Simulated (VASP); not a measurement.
# TiO2 in VASP: a series of runs

TiO2 is run at these levels: PBE+D3(BJ); tasks: single point.

Program: VASP 6.6.1. These are calculated values, not measurements. Logs are shortened: lines on timing, memory, paths and dates and some standing lists are left out, and cuts for length are marked.

**1. The cell of the first run**

The cell holds a slab with vacuum, 3 atoms: a = 2.828 Å, b = 2.828 Å, c = 32.000 Å, α = 90.00°, β = 90.00°, γ = 120.00°.

**2. Single point, PBE+D3(BJ)**

INCAR reads:

```
SYSTEM = TiO2
PREC = Accurate
ENCUT = 520
EDIFF = 1E-6
ISMEAR = 0
SIGMA = 0.02
LREAL = .FALSE.
LASPH = .TRUE.
NELM = 120
ALGO = Normal
ISIF = 2
LWAVE = .FALSE.
LCHARG = .FALSE.
LDIPOL = .TRUE.
IDIPOL = 3
DIPOL = 0.5 0.5 0.500
GGA = PE
IVDW = 12
NBANDS = 19
GGA_COMPAT = .FALSE.
NELMDL = -8
```

KPOINTS reads:

```
regular mesh
0
G
  9 9 1
  0 0 0
```

POSCAR reads:

```
TiO2
1.0
    2.8280000000      0.0000000000      0.0000000000
   -1.4140000000      2.4491198419      0.0000000000
    0.0000000000      0.0000000000     32.0000000000
Ti O
1 2
Direct
    0.0000000000      0.0000000000      0.5000000000
    0.3333333333      0.6666666667      0.5302812500
    0.6666666667      0.3333333333      0.4697187500
```

Potentials or basis: VASP PAW PBE potentials, release 64 (Ti_sv, O).

Started as:

```
$ cat potpaw_PBE.64/Ti_sv/POTCAR potpaw_PBE.64/O/POTCAR > POTCAR
$ mpirun -np 1 vasp_std > vasp.out
```

OUTCAR:

```text
SYSTEM = TiO2
   PREC = Accurate
   ENCUT = 520
   EDIFF = 1E-6
   ISMEAR = 0
   LREAL = .FALSE.
   LASPH = .TRUE.
   NELM = 120
   ISIF = 2
   GGA = PE
   IVDW = 12
   NELMDL = -8
 IVDW          = 12

 ion  position               nearest neighbor table
   1  0.000  0.000  0.500-   2 1.90   3 1.90   2 1.90   3 1.90   3 1.90   2 1.90
   2  0.333  0.667  0.530-   1 1.90   1 1.90   1 1.90
   3  0.667  0.333  0.470-   1 1.90   1 1.90   1 1.90

  LATTYP: Found a hexagonal cell.
 ALAT       =     2.8280000000
 C/A-ratio  =    11.3154172560

  Lattice vectors:

 A1 = (   2.8280000000,   0.0000000000,   0.0000000000)
 A2 = (  -1.4140000000,   2.4491198419,   0.0000000000)
 A3 = (   0.0000000000,   0.0000000000,  32.0000000000)

Analysis of symmetry for initial positions (statically):
=====================================================================
 Subroutine PRICEL returns:
 Original cell was already a primitive cell.

 Routine SETGRP: Setting up the symmetry group for a
 hexagonal supercell.

 Subroutine GETGRP returns: Found 12 space group operations
 (whereof 12 operations were pure point group operations)
 out of a pool of 24 trial point group operations.

The static configuration has the point symmetry D_3d.

Analysis of symmetry for dynamics (positions and initial velocities):
=====================================================================
 Subroutine PRICEL returns:
 Original cell was already a primitive cell.

 Routine SETGRP: Setting up the symmetry group for a
 hexagonal supercell.

 Subroutine GETGRP returns: Found 12 space group operations
 (whereof 12 operations were pure point group operations)
 out of a pool of 24 trial point group operations.

The dynamic configuration has the point symmetry D_3d.

 Subroutine INISYM returns: Found 12 space group operations
 (whereof 12 operations are pure point group operations),
 and found     1 'primitive' translations

----------------------------------------------------------------------------------------

                                     Primitive cell

  volume of cell :     221.6355

  direct lattice vectors                    reciprocal lattice vectors
     2.828000000  0.000000000  0.000000000     0.353606789  0.204154975  0.000000000
    -1.414000000  2.449119842  0.000000000     0.000000000  0.408309950  0.000000000
     0.000000000  0.000000000 32.000000000     0.000000000  0.000000000  0.031250000

  length of vectors
     2.828000000  2.828000000 32.000000000     0.408309950  0.408309950  0.031250000

  position of ions in fractional coordinates (direct lattice)
     0.000000000  0.000000000  0.500000000
     0.333333333  0.666666667  0.530281250
     0.666666667  0.333333333  0.469718750

  ion indices of the primitive-cell ions
   primitive index   ion index
                 1           1
                 2           2
                 3           3

----------------------------------------------------------------------------------------

 KPOINTS: regular mesh

Automatic generation of k-mesh.
 Grid dimensions read from file:
 generate k-points for:    9    9    1

 Generating k-lattice:

  Cartesian coordinates                     Fractional coordinates (reciprocal lattice)
     0.039289643  0.022683886  0.000000000     0.111111111 -0.000000000  0.000000000
     0.000000000  0.045367772  0.000000000     0.000000000  0.111111111  0.000000000
     0.000000000  0.000000000  0.031250000     0.000000000  0.000000000  1.000000000

  Length of vectors
     0.045367772  0.045367772  0.031250000

  Shift w.r.t. Gamma in fractional coordinates (k-lattice)
     0.000000000  0.000000000  0.000000000

 Subroutine IBZKPT returns following result:
 ===========================================

 Found     12 irreducible k-points:

 Following reciprocal coordinates:
            Coordinates               Weight
  0.000000  0.000000  0.000000      1.000000
  0.111111  0.000000  0.000000      6.000000
  0.222222  0.000000  0.000000      6.000000
  0.333333  0.000000  0.000000      6.000000
  0.444444  0.000000  0.000000      6.000000
  0.111111  0.111111  0.000000      6.000000
  0.222222  0.111111  0.000000     12.000000
  0.333333  0.111111  0.000000     12.000000
  0.444444  0.111111  0.000000      6.000000
  0.222222  0.222222  0.000000      6.000000
  0.333333  0.222222  0.000000     12.000000
  0.333333  0.333333  0.000000      2.000000
   k-points           NKPTS =     12   k-points in BZ     NKDIM =     12   number of bands    NBANDS=     19
   number of dos      NEDOS =    301   number of ions     NIONS =      3
   total plane-waves  NPLWV = 138240
   dimension x,y,z NGX =    24 NGY =   24 NGZ =  240
   dimension x,y,z NGXF=    48 NGYF=   48 NGZF=  480
   ions per type =               1   2
   NGX,Y,Z   is equivalent  to a cutoff of  14.11, 14.11, 12.47 a.u.
   NGXF,Y,Z  is equivalent  to a cutoff of  28.22, 28.22, 24.94 a.u.
 SYSTEM =  TiO2
   PREC   = accura    normal or accurate (medium, high low for compatibility)
   ISTART =      0    job   : 0-new  1-cont  2-samecut
   ICHARG =      2    charge: 1-file 2-atom 10-const
   ISPIN  =      1    spin polarized calculation?
   LNONCOLLINEAR =      F non collinear calculations
   LSORBIT =      F    spin-orbit coupling
   LASPH  =      T    aspherical Exc in radial PAW
   ENCUT  =  520.0 eV  38.22 Ry    6.18 a.u.   5.26  5.26 59.50*2*pi/ulx,y,z
   NELM   =    120;   NELMIN=  2; NELMDL= -8     # of ELM steps
   EDIFF  = 0.1E-05   stopping-criterion for ELM
   LREAL  =      F    real-space projection
   EDIFFG = 0.1E-04   stopping-criterion for IOM
   NSW    =      0    number of steps for IOM
   IBRION =     -1    ionic relax: 0-MD 1-quasi-New 2-CG
   NFREE  =      0    steps in history (QN), initial steepest desc. (CG)
   ISIF   =      2    stress and relaxation
   ISYM   =      2    0-nonsym 1-usesym 2-fastsym
   POTIM  = 0.5000    time-step for ionic-motion
   TEBEG  =    0.0;   TEEND  =   0.0 temperature during run
   PSTRESS=    0.0 pullay stress
   NELECT =      24.0000    total number of electrons
   NUPDOWN=      -1.0000    fix difference up-down
   EMIN   =  10.00;   EMAX   =-10.00  energy-range for DOS
   EFERMI =   0.00;   METHOD = LEGACY
   ISMEAR =     0;   SIGMA  =   0.02  broadening in eV -4-tet -1-fermi 0-gaus
   EFERMI_NEDOS =   21; number of points for ismear=-14 and -15
   IALGO  =     38    algorithm
   IMIX   =      4    mixing-type and parameters
     AMIX     =   0.40;   BMIX     =  1.00
     AMIX_MAG =   1.60;   BMIX_MAG =  1.00
  volume/ion in A,a.u.               =      73.88       498.56
  Fermi-wavevector in a.u.,A,eV,Ry     =   0.780307  1.474566  8.284299  0.608879
  Thomas-Fermi vector in A             =   1.883591
   LORBIT       =      0    0 simple, 1 ext, 2 COOP (PROOUT), +10 PAW based schemes
   GGA     = PE    functional components
   LHFCALC =     F    Hartree Fock is set to
   AEXX    =    0.0000 exact exchange contribution
   IVDW    =    12    specifies the selected vdW correction
   LEPSILON=     F    determine dielectric tensor
   LRPA    =     F    only Hartree local field effects (RPA)
 non-spin polarized calculation
 Gauss-broadening in eV      SIGMA  =   0.02
  energy-cutoff  :      520.00
  volume of cell :      221.64
 maximum number of plane-waves:      5989
 NGX is ok and might be reduce to    24
   NGX = 11   NGY = 11   NGZ =119

 number of electron      24.0000013 magnetization

 dipolmoment           0.000000      0.000000     -0.000000 electrons x Angstroem

 Free energy of the ion-electron system (eV)
  ---------------------------------------------------
  ext. energy  EPLUGINS =         0.00000000
  ---------------------------------------------------
  free energy    TOTEN  =       -26.05514869 eV

  energy without entropy =      -26.05514869  energy(sigma->0) =      -26.05514869

 E-fermi :  -6.6867     XC(G=0):  -1.8843

 val. band max:       -6.7764516208   @ k =   0.0000   0.0000   0.0000
 cond. band min:      -3.5589082836   @ k =   0.0000   0.0000   0.0000
 fundamental gap:      3.2175433372
 Fermi energy:        -6.6866968540

 k-point     1 :       0.0000    0.0000    0.0000
  band No.  band energies     occupation
      1     -62.5701      2.00000
      2     -38.9101      2.00000
      3     -38.4695      2.00000
      4     -38.4695      2.00000
      5     -24.5357      2.00000
      6     -22.4552      2.00000
[... 11 lines left out ...]
     18       1.1568      0.00000
     19       1.3930      0.00000

 k-point     2 :       0.1111    0.0000    0.0000
  band No.  band energies     occupation
      1     -62.5536      2.00000
      2     -38.8817      2.00000
      3     -38.5959      2.00000
      4     -38.4924      2.00000
      5     -24.3210      2.00000
      6     -22.5710      2.00000
[... 11 lines left out ...]
     18       1.4547      0.00000
     19       1.7784      0.00000

 k-point     3 :       0.2222    0.0000    0.0000
  band No.  band energies     occupation
      1     -62.5115      2.00000
      2     -38.9111      2.00000
      3     -38.8019      2.00000
      4     -38.5496      2.00000
      5     -23.8082      2.00000
      6     -22.8237      2.00000
[... 11 lines left out ...]
     18       2.4062      0.00000
     19       2.6681      0.00000

 k-point     4 :       0.3333    0.0000    0.0000
  band No.  band energies     occupation
      1     -62.4632      2.00000
      2     -39.2424      2.00000
      3     -38.7190      2.00000
      4     -38.6140      2.00000
      5     -23.5231      2.00000
      6     -22.7868      2.00000
[... 143 lines left out ...]
     18       4.8046      0.00000
     19       4.8276      0.00000

 k-point    11 :       0.3333    0.2222    0.0000
  band No.  band energies     occupation
      1     -62.4174      2.00000
      2     -39.3153      2.00000
      3     -38.9228      2.00000
      4     -38.6400      2.00000
      5     -23.2455      2.00000
      6     -22.7380      2.00000
[... 11 lines left out ...]
     18       6.5460      0.00000
     19       6.7576      0.00000

 k-point    12 :       0.3333    0.3333    0.0000
  band No.  band energies     occupation
      1     -62.4090      2.00000
      2     -39.1553      2.00000
      3     -39.1553      2.00000
      4     -38.6270      2.00000
      5     -22.9623      2.00000
      6     -22.9623      2.00000
[... 11 lines left out ...]
     18       8.0347      0.00000
     19       8.4456      0.00000

------------------------ aborting loop because EDIFF is reached ----------------------------------------

 vacuum level on the upper side and lower side of the slab       (xc-potential included)        -0.097        -0.097

 Edisp (eV)   -0.45262

 E8    (eV) :    -0.1892

  FORCE on cell =-STRESS in cart. coord.  units (eV):
  Direction    XX          YY          ZZ          XY          YZ          ZX
  --------------------------------------------------------------------------------------
  -------------------------------------------------------------------------------------
  Total       7.62071     7.62071     3.06714     0.00000     0.00000     0.00000
  in kB      55.08919    55.08919    22.17198     0.00000     0.00000     0.00000
  external pressure =       44.12 kB  Pullay stress =        0.00 kB

 VOLUME and BASIS-vectors are now :
 -----------------------------------------------------------------------------
  energy-cutoff  :      520.00
  volume of cell :      221.64
      direct lattice vectors                 reciprocal lattice vectors
     2.828000000  0.000000000  0.000000000     0.353606789  0.204154975  0.000000000
    -1.414000000  2.449119842  0.000000000     0.000000000  0.408309950  0.000000000
     0.000000000  0.000000000 32.000000000     0.000000000  0.000000000  0.031250000

 POSITION                                       TOTAL-FORCE (eV/Angst)
 -----------------------------------------------------------------------------------
      0.00000      0.00000     16.00000         0.000000      0.000000      0.000000
     -0.00000      1.63275     16.96900         0.000000      0.000000      1.605969
      1.41400      0.81637     15.03100        -0.000000     -0.000000     -1.605969
 -----------------------------------------------------------------------------------
    total drift:                                0.000000      0.000000      0.000000

  FREE ENERGIE OF THE ION-ELECTRON SYSTEM (eV)
  ---------------------------------------------------
  free  energy   TOTEN  =       -26.5077731034 eV

  energy  without entropy=      -26.5077731034  energy(sigma->0) =      -26.50777310

 vacuum level on the upper side and lower side of the slab         1.705         1.705
```

Run time: 2.3 min. Hardware: 1 thread of Intel Xeon 8481C, shared host; peak memory 0.38 GiB.

What came out:

```yaml
Free_energy: -26.5078 eV
Largest_force: 1.606 eV/Å
Band_gap_on_the_k_mesh: 3.22 eV
Dispersion_energy_per_atom: -0.151 eV
```

Forces in eV/Å, atoms in the order of the input:
```
Ti   0.000  0.000  0.000
O    0.000  0.000  1.606
O    0.000  0.000 -1.606
```

**3. Single point, PBE+D3(BJ)**

This run uses another cell than the first one.

INCAR reads:

```
SYSTEM = TiO2
PREC = Accurate
ENCUT = 520
EDIFF = 1E-6
ISMEAR = 0
SIGMA = 0.02
LREAL = .False.
LASPH = .True.
NELM = 120
ALGO = Normal
ISIF = 2
LWAVE = .False.
LCHARG = .False.
LDIPOL = .True.
IDIPOL = 3
DIPOL = 0.5 0.5 0.500
GGA = PE
IVDW = 12
NBANDS = 19
GGA_COMPAT = .False.
NELMDL = -8
```

KPOINTS reads:

```
Automatic mesh
0
Gamma
  9 9 1
  0 0 0
```

POSCAR reads:

```
TiO2
1.0
    3.1260000000      0.0000000000      0.0000000000
   -1.5630000000      2.7071954122      0.0000000000
    0.0000000000      0.0000000000     32.0000000000
Ti O
1 2
Direct
    0.0000000000      0.0000000000      0.5000000000
    0.3333333333      0.6666666667      0.5302812500
    0.6666666667      0.3333333333      0.4697187500
```

Potentials or basis: VASP PAW PBE potentials, release 64 (Ti_sv, O).

Started as:

```
$ cat potpaw_PBE.64/Ti_sv/POTCAR potpaw_PBE.64/O/POTCAR > POTCAR
$ mpirun -np 1 vasp_std > vasp.out
```

It took 2.1 min on 1 thread of Intel Xeon 8481C, shared host; peak memory 0.36 GiB.

It converged, with:

```
Free energy                : -26.6379 eV
Largest force              : 0.950 eV/Å
Band gap on the k mesh     : 2.33 eV (least direct gap 2.57 eV)
Dispersion energy per atom : -0.122 eV
```

Forces on the atoms (eV/Å):
```
Ti   0.000  0.000  0.000
O    0.000  0.000 -0.950
O    0.000  0.000  0.950
```

Levels at points of the mesh, in eV from the valence-band top:
| k point | band 10 | band 11 | band 12 | band 13 | band 14 | band 15 |
| --- | --- | --- | --- | --- | --- | --- |
| (0.00, 0.00, 0.00) | -0.48 | -0.23 | -0.23 | 2.33 | 2.33 | 3.79 |

(Part 1 of 2 ends here.)
